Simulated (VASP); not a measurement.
# SiW2 (P6/mmm) in VASP: a series of runs

The runs below take SiW2 through single point, with PBE.

All numbers are computed with VASP 6.6.1; they aren't measurements. Logs are shortened: lines on timing, memory, paths and dates and some standing lists are left out, and cuts for length are marked.

## (1) The cell of the first run

The structure is hexagonal, space group P6/mmm (No. 191). Conventional cell: a = 4.517 Å, b = 4.517 Å, c = 6.647 Å, α = 90.00°, β = 90.00°, γ = 120.00°. Si (site symmetry 6mm) has 1 Si at 2.42 Å and 6 W at 2.75 Å within 3.2 Å. Within 3.3 Å of W (site symmetry 3m) lie 4 W at 2.49 to 2.61 Å and 3 Si at 2.75 Å.

The cell was generated, and may not be a known phase.

## (2) Single point, PBE

Contents of INCAR:

```
PREC     = Accurate       # precision mode
ENCUT    = 500            # plane-wave cutoff, eV
EDIFF    = 1E-6           # SCF threshold, eV
ISMEAR   = 0              # smearing method
SIGMA    = 0.2            # smearing width, eV
LREAL    = False          # projectors in reciprocal space
LASPH    = True           # aspherical terms in the spheres
NELM     = 120            # most SCF steps
ALGO     = Normal         # electronic algorithm
ISIF     = 2              # what is computed and relaxed
LWAVE    = False          # write WAVECAR
LCHARG   = False          # write CHGCAR
GGA      = PE             # functional
NBANDS   = 41             # bands
GGA_COMPAT= False
```

Contents of KPOINTS:

```
regular mesh
0
Gamma
  5 5 2
```

Contents of POSCAR:

```
SiW2
1.0
    4.5167275878      0.0000000000      0.0000000000
   -2.2583637939      3.9116008330      0.0000000000
    0.0000000000      0.0000000000      6.6466426482
Si W
2 4
Direct
    0.0000000000      0.0000000000      0.8180623602
    0.0000000000      0.0000000000      0.1819376398
    0.3333333333      0.6666666667      0.6871225359
    0.6666666667      0.3333333333      0.6871225359
    0.6666666667      0.3333333333      0.3128774641
    0.3333333333      0.6666666667      0.3128774641
```

Potentials or basis: VASP PAW PBE potentials, release 64 (Si, W_sv).

Command:

```sh
> cat potpaw_PBE.64/Si/POTCAR potpaw_PBE.64/W_sv/POTCAR > POTCAR
> mpirun -np 1 vasp_std > vasp.out
```

OUTCAR:

```text
PREC = Accurate
   ENCUT = 500
   EDIFF = 1E-6
   ISMEAR = 0
   LREAL = False
   LASPH = True
   NELM = 120
   ISIF = 2
   GGA = PE

 ion  position               nearest neighbor table
   1  0.000  0.000  0.818-   2 2.42   3 2.75   4 2.75   3 2.75   4 2.75   4 2.75   3 2.75
   2  0.000  0.000  0.182-   1 2.42   5 2.75   6 2.75   6 2.75   5 2.75   5 2.75   6 2.75
   3  0.333  0.667  0.687-   6 2.49   4 2.61   4 2.61   4 2.61   1 2.75   1 2.75   1 2.75
   4  0.667  0.333  0.687-   5 2.49   3 2.61   3 2.61   3 2.61   1 2.75   1 2.75   1 2.75
   5  0.667  0.333  0.313-   4 2.49   6 2.61   6 2.61   6 2.61   2 2.75   2 2.75   2 2.75
   6  0.333  0.667  0.313-   3 2.49   5 2.61   5 2.61   5 2.61   2 2.75   2 2.75   2 2.75

  LATTYP: Found a hexagonal cell.
 ALAT       =     4.5167275878
 C/A-ratio  =     1.4715615496

  Lattice vectors:

 A1 = (   4.5167275878,   0.0000000000,   0.0000000000)
 A2 = (  -2.2583637939,   3.9116008330,   0.0000000000)
 A3 = (   0.0000000000,   0.0000000000,   6.6466426482)

Analysis of symmetry for initial positions (statically):
=====================================================================
 Subroutine PRICEL returns:
 Original cell was already a primitive cell.

 Routine SETGRP: Setting up the symmetry group for a
 hexagonal supercell.

 Subroutine GETGRP returns: Found 24 space group operations
 (whereof 24 operations were pure point group operations)
 out of a pool of 24 trial point group operations.

The static configuration has the point symmetry D_6h.

Analysis of symmetry for dynamics (positions and initial velocities):
=====================================================================
 Subroutine PRICEL returns:
 Original cell was already a primitive cell.

 Routine SETGRP: Setting up the symmetry group for a
 hexagonal supercell.

 Subroutine GETGRP returns: Found 24 space group operations
 (whereof 24 operations were pure point group operations)
 out of a pool of 24 trial point group operations.

The dynamic configuration has the point symmetry D_6h.

 Subroutine INISYM returns: Found 24 space group operations
 (whereof 24 operations are pure point group operations),
 and found     1 'primitive' translations

----------------------------------------------------------------------------------------

                                     Primitive cell

  volume of cell :     117.4305

  direct lattice vectors                    reciprocal lattice vectors
     4.516727588  0.000000000  0.000000000     0.221399228  0.127824904  0.000000000
    -2.258363794  3.911600833  0.000000000     0.000000000  0.255649808  0.000000000
     0.000000000  0.000000000  6.646642648     0.000000000  0.000000000  0.150451898

  length of vectors
     4.516727588  4.516727588  6.646642648     0.255649808  0.255649808  0.150451898

  position of ions in fractional coordinates (direct lattice)
     0.000000000  0.000000000  0.818062360
     0.000000000  0.000000000  0.181937640
     0.333333333  0.666666667  0.687122536
     0.666666667  0.333333333  0.687122536
     0.666666667  0.333333333  0.312877464
     0.333333333  0.666666667  0.312877464

  ion indices of the primitive-cell ions
   primitive index   ion index
                 1           1
                 2           2
                 3           3
                 4           4
                 5           5
                 6           6

----------------------------------------------------------------------------------------

 KPOINTS: regular mesh

Automatic generation of k-mesh.
 Grid dimensions read from file:
 generate k-points for:    5    5    2

 Generating k-lattice:

  Cartesian coordinates                     Fractional coordinates (reciprocal lattice)
     0.044279846  0.025564981  0.000000000     0.200000000  0.000000000  0.000000000
     0.000000000  0.051129962  0.000000000     0.000000000  0.200000000  0.000000000
     0.000000000  0.000000000  0.075225949     0.000000000  0.000000000  0.500000000

  Length of vectors
     0.051129962  0.051129962  0.075225949

  Shift w.r.t. Gamma in fractional coordinates (k-lattice)
     0.000000000  0.000000000  0.000000000

 Subroutine IBZKPT returns following result:
 ===========================================

 Found     10 irreducible k-points:

 Following reciprocal coordinates:
            Coordinates               Weight
  0.000000  0.000000  0.000000      1.000000
  0.200000 -0.000000  0.000000      6.000000
  0.400000  0.000000  0.000000      6.000000
  0.200000  0.200000  0.000000      6.000000
  0.400000  0.200000  0.000000      6.000000
  0.000000  0.000000  0.500000      1.000000
  0.200000 -0.000000  0.500000      6.000000
  0.400000  0.000000  0.500000      6.000000
  0.200000  0.200000  0.500000      6.000000
  0.400000  0.200000  0.500000      6.000000
   k-points           NKPTS =     10   k-points in BZ     NKDIM =     10   number of bands    NBANDS=     41
   number of dos      NEDOS =    301   number of ions     NIONS =      6
   total plane-waves  NPLWV =  62208
   dimension x,y,z NGX =    36 NGY =   36 NGZ =   48
   dimension x,y,z NGXF=    72 NGYF=   72 NGZF=   96
   ions per type =               2   4
   NGX,Y,Z   is equivalent  to a cutoff of  13.25, 13.25, 12.01 a.u.
   NGXF,Y,Z  is equivalent  to a cutoff of  26.50, 26.50, 24.01 a.u.
 SYSTEM =  unknown system
   PREC   = accura    normal or accurate (medium, high low for compatibility)
   ISTART =      0    job   : 0-new  1-cont  2-samecut
   ICHARG =      2    charge: 1-file 2-atom 10-const
   ISPIN  =      1    spin polarized calculation?
   LNONCOLLINEAR =      F non collinear calculations
   LSORBIT =      F    spin-orbit coupling
   LASPH  =      T    aspherical Exc in radial PAW
   ENCUT  =  500.0 eV  36.75 Ry    6.06 a.u.   8.24  8.24 12.12*2*pi/ulx,y,z
   NELM   =    120;   NELMIN=  2; NELMDL= -5     # of ELM steps
   EDIFF  = 0.1E-05   stopping-criterion for ELM
   LREAL  =      F    real-space projection
[... 7 lines left out ...]
   TEBEG  =    0.0;   TEEND  =   0.0 temperature during run
   PSTRESS=    0.0 pullay stress
   NELECT =      64.0000    total number of electrons
   NUPDOWN=      -1.0000    fix difference up-down
   EMIN   =  10.00;   EMAX   =-10.00  energy-range for DOS
   EFERMI =   0.00;   METHOD = LEGACY
   ISMEAR =     0;   SIGMA  =   0.20  broadening in eV -4-tet -1-fermi 0-gaus
   EFERMI_NEDOS =   21; number of points for ismear=-14 and -15
   IALGO  =     38    algorithm
   IMIX   =      4    mixing-type and parameters
     AMIX     =   0.40;   BMIX     =  1.00
     AMIX_MAG =   1.60;   BMIX_MAG =  1.00
  volume/ion in A,a.u.               =      19.57       132.08
  Fermi-wavevector in a.u.,A,eV,Ry     =   1.337236  2.527009 24.329922  1.788199
  Thomas-Fermi vector in A             =   2.465800
   LORBIT       =      0    0 simple, 1 ext, 2 COOP (PROOUT), +10 PAW based schemes
   GGA     = PE    functional components
   LHFCALC =     F    Hartree Fock is set to
   AEXX    =    0.0000 exact exchange contribution
   IVDW    =     0    specifies the selected vdW correction
   LEPSILON=     F    determine dielectric tensor
   LRPA    =     F    only Hartree local field effects (RPA)
 non-spin polarized calculation
 Gauss-broadening in eV      SIGMA  =   0.20
  energy-cutoff  :      500.00
  volume of cell :      117.43
 maximum number of plane-waves:      3000
 NGX is ok and might be reduce to    36

 number of electron      63.9999993 magnetization

 Free energy of the ion-electron system (eV)
  ---------------------------------------------------
  ext. energy  EPLUGINS =         0.00000000
  ---------------------------------------------------
  free energy    TOTEN  =       -57.98374069 eV

  energy without entropy =      -57.94147960  energy(sigma->0) =      -57.96261015

 E-fermi :   7.4475     XC(G=0): -11.3265

 val. band max:        7.3618914324   @ k =   0.4000   0.2000   0.0000
 cond. band min:       7.5177239204   @ k =   0.0000   0.0000   0.5000
 fundamental gap:      0.1558324881
 Fermi energy:         7.4474965359

 k-point     1 :       0.0000    0.0000    0.0000
  band No.  band energies     occupation
      1     -66.2122      2.00000
      2     -66.1192      2.00000
      3     -66.0498      2.00000
      4     -65.9594      2.00000
      5     -31.0103      2.00000
      6     -30.8533      2.00000
[... 33 lines left out ...]
     40      10.7317      0.00000
     41      11.3240      0.00000

 k-point     2 :       0.2000   -0.0000    0.0000
  band No.  band energies     occupation
      1     -66.1987      2.00000
      2     -66.1059      2.00000
      3     -66.0635      2.00000
      4     -65.9729      2.00000
      5     -30.9887      2.00000
      6     -30.8817      2.00000
[... 33 lines left out ...]
     40      10.9508      0.00000
     41      11.1021      0.00000

 k-point     3 :       0.4000    0.0000    0.0000
  band No.  band energies     occupation
      1     -66.1672      2.00000
      2     -66.0954      2.00000
      3     -66.0750      2.00000
      4     -66.0042      2.00000
      5     -30.9383      2.00000
      6     -30.9239      2.00000
[... 33 lines left out ...]
     40      11.3675      0.00000
     41      11.5268      0.00000

 k-point     4 :       0.2000    0.2000    0.0000
  band No.  band energies     occupation
      1     -66.1751      2.00000
      2     -66.0875      2.00000
      3     -66.0826      2.00000
      4     -65.9965      2.00000
      5     -30.9508      2.00000
      6     -30.9294      2.00000
[... 209 lines left out ...]
     40      10.7513      0.00000
     41      11.1120      0.00000

 k-point     9 :       0.2000    0.2000    0.5000
  band No.  band energies     occupation
      1     -66.1750      2.00000
      2     -66.0874      2.00000
      3     -66.0827      2.00000
      4     -65.9965      2.00000
      5     -30.9472      2.00000
      6     -30.9290      2.00000
[... 33 lines left out ...]
     40      11.1632      0.00000
     41      11.1804      0.00000

 k-point    10 :       0.4000    0.2000    0.5000
  band No.  band energies     occupation
      1     -66.1481      2.00000
      2     -66.1146      2.00000
      3     -66.0562      2.00000
      4     -66.0232      2.00000
      5     -30.9596      2.00000
      6     -30.9042      2.00000
[... 33 lines left out ...]
     40      10.6488      0.00000
     41      11.5862      0.00000

------------------------ aborting loop because EDIFF is reached ----------------------------------------

  FORCE on cell =-STRESS in cart. coord.  units (eV):
  Direction    XX          YY          ZZ          XY          YZ          ZX
  --------------------------------------------------------------------------------------
  -------------------------------------------------------------------------------------
  Total        0.3107291      0.3107291      0.3783894      0.0000000      0.0000000      0.0000000
  in kB        4.2394718      4.2394718      5.1626041      0.0000000      0.0000000      0.0000000
  external PRESSURE =       4.5471826 kB  Pullay stress =       0.0000000 kB

 VOLUME and BASIS-vectors are now :
 -----------------------------------------------------------------------------
  energy-cutoff  :      500.00
  volume of cell :      117.43
      direct lattice vectors                 reciprocal lattice vectors
     4.516727588  0.000000000  0.000000000     0.221399228  0.127824904  0.000000000
    -2.258363794  3.911600833  0.000000000     0.000000000  0.255649808  0.000000000
     0.000000000  0.000000000  6.646642648     0.000000000  0.000000000  0.150451898

 POSITION                                       TOTAL-FORCE (eV/Angst)
 -----------------------------------------------------------------------------------
      0.00000      0.00000      5.43737         0.000000     -0.000000     -0.033445
      0.00000      0.00000      1.20927         0.000000     -0.000000      0.033445
     -0.00000      2.60773      4.56706        -0.000000     -0.000000      0.059873
      2.25836      1.30387      4.56706         0.000000     -0.000000      0.059873
      2.25836      1.30387      2.07958         0.000000     -0.000000     -0.059873
     -0.00000      2.60773      2.07958        -0.000000      0.000000     -0.059873
 -----------------------------------------------------------------------------------
    total drift:                               -0.000000      0.000000      0.000000

  FREE ENERGIE OF THE ION-ELECTRON SYSTEM (eV)
  ---------------------------------------------------
  free  energy   TOTEN  =       -57.9837406932 eV

  energy  without entropy=      -57.9414795998  energy(sigma->0) =      -57.96261015
```

Run time: 39 s. Hardware: 1 thread of Intel Xeon 8481C, shared host; peak memory 0.24 GiB.

Results:

```
Free energy            : -57.9837 eV
Pressure               : 0.5 GPa
Largest force          : 0.060 eV/Å
Band gap on the k mesh : zero (bands 32 and 33 overlap by 0.59 eV)
```

Forces in eV/Å, atoms in the order of the input:
```
Si   0.000  0.000 -0.033
Si   0.000  0.000  0.033
W    0.000  0.000  0.060
W    0.000  0.000  0.060
W    0.000  0.000 -0.060
W    0.000  0.000 -0.060
```

Stress tensor (GPa, compression positive):
```
0.42 0.00 0.00
0.00 0.42 0.00
0.00 0.00 0.52
```

Levels at points of the mesh, in eV from the Fermi level:
| k point | band 28 | band 29 | band 30 | band 31 | band 32 | band 33 | band 34 | band 35 | band 36 | band 37 |
| --- | --- | --- | --- | --- | --- | --- | --- | --- | --- | --- |
| (0.00, 0.00, 0.00) | -0.64 | -0.64 | -0.37 | -0.37 | -0.28 | -0.28 | 0.44 | 0.91 | 0.91 | 1.84 |
| (0.00, 0.00, 0.50) | -0.77 | -0.73 | -0.73 | -0.48 | -0.48 | 0.07 | 0.07 | 0.75 | 0.75 | 0.80 |

Caveat: the k points lie up to 0.47 Å⁻¹ apart, too coarse for converged energies and pressures of a metal; spin-orbit coupling is left out, which moves the levels of the heavy elements.

## (3) Single point, PBE

Contents of INCAR:

```
  PREC = Accurate
  ENCUT = 500
  EDIFF = 1E-6
  ISMEAR = 0
  SIGMA = 0.2
  LREAL = False
  LASPH = True
  NELM = 120
  ALGO = Normal
  ISIF = 2
  LWAVE = False
  LCHARG = False
  GGA = PE
  NBANDS = 23
  GGA_COMPAT = False
```

Contents of KPOINTS:

```
regular mesh
0
Gamma
  7 7 3
```

Contents of POSCAR:

```
SiW2
1.0
    2.7847136458      0.0000000000      0.0000000000
   -1.3923568229      2.4116327596      0.0000000000
    0.0000000000      0.0000000000      7.6121067689
Si W
1 2
Direct
    0.0000000000      0.0000000000      0.5000000000
    0.0000000000      0.0000000000      0.1690598395
    0.0000000000      0.0000000000      0.8309401605
```

Potentials or basis: VASP PAW PBE potentials, release 64 (Si, W_sv).

Command:

```sh
> cat potpaw_PBE.64/Si/POTCAR potpaw_PBE.64/W_sv/POTCAR > POTCAR
> mpirun -np 1 vasp_std > vasp.out
```

Run time: 15 s. Hardware: 1 thread of Intel Xeon (Emerald Rapids), shared host; peak memory 0.16 GiB.

Results (log left out):

| Quantity | Value |
| --- | --- |
| Free energy | -28.3044 eV |
| Pressure | 0.7 GPa |
| Largest force | 0.051 eV/Å |
| Band gap on the k mesh | zero (bands 16 and 17 overlap by 1.20 eV) |

Forces in eV/Å, atoms in the order of the input:
```
Si   0.000  0.000  0.000
W    0.000  0.000  0.051
W    0.000  0.000 -0.051
```

Stress tensor (GPa, compression positive):
```
0.69 0.00 0.00
0.00 0.69 0.00
0.00 0.00 0.81
```

Levels at points of the mesh, in eV from the Fermi level:
| k point | band 14 | band 15 | band 16 | band 17 | band 18 | band 19 |
| --- | --- | --- | --- | --- | --- | --- |
| (0.00, 0.00, 0.00) | -0.61 | -0.61 | -0.11 | -0.11 | 1.69 | 1.69 |

Caveat: the k points lie up to 0.37 Å⁻¹ apart, too coarse for converged energies and pressures of a metal; spin-orbit coupling is left out, which moves the levels of the heavy elements.

The gap in the log of VASP goes by the Fermi energy; the results here count the filled bands.